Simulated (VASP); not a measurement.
A run of VASP 6.6.1:

Contents of INCAR:

```
SYSTEM = Ca
PREC = Accurate ; ENCUT = 520
EDIFF = 1E-8 ; ISMEAR = -1
SIGMA = 0.03 ; LREAL = .False.
LASPH = .True. ; NELM = 60
ALGO = Normal ; ISIF = 2
LWAVE = .False. ; LCHARG = .False.
GGA = PE ; LEFG = .True.
NBANDS = 11
```

File KPOINTS:

```
Automatic mesh
0
Gamma
  11 11 11
  0 0 0
```

File POSCAR:

```
Ca
1.0
    0.0000000000      2.7621357814      2.7621357814
    2.7621357814      0.0000000000      2.7621357814
    2.7621357814      2.7621357814      0.0000000000
Ca
1
Direct
    0.0000000000      0.0000000000      0.0000000000
```

Potentials or basis: VASP PAW PBE potentials, release 64 (Ca_sv).

Launch:

```console
$ cat potpaw_PBE.64/Ca_sv/POTCAR > POTCAR
$ mpirun -np 1 vasp_std > vasp.out
```

Hardware: 1 thread of Intel(R) Xeon(R) Platinum 8259CL CPU @ 2.50GHz (Skylake/Cascade Lake), with other jobs on the host.

Estimate the wall time of this run.

Wall time 23 s on 1 thread of Intel(R) Xeon(R) Platinum 8259CL CPU @ 2.50GHz (Skylake/Cascade Lake), on a shared host, peak memory 0.18 GiB. Counts: scf iterations 14, k points 56.
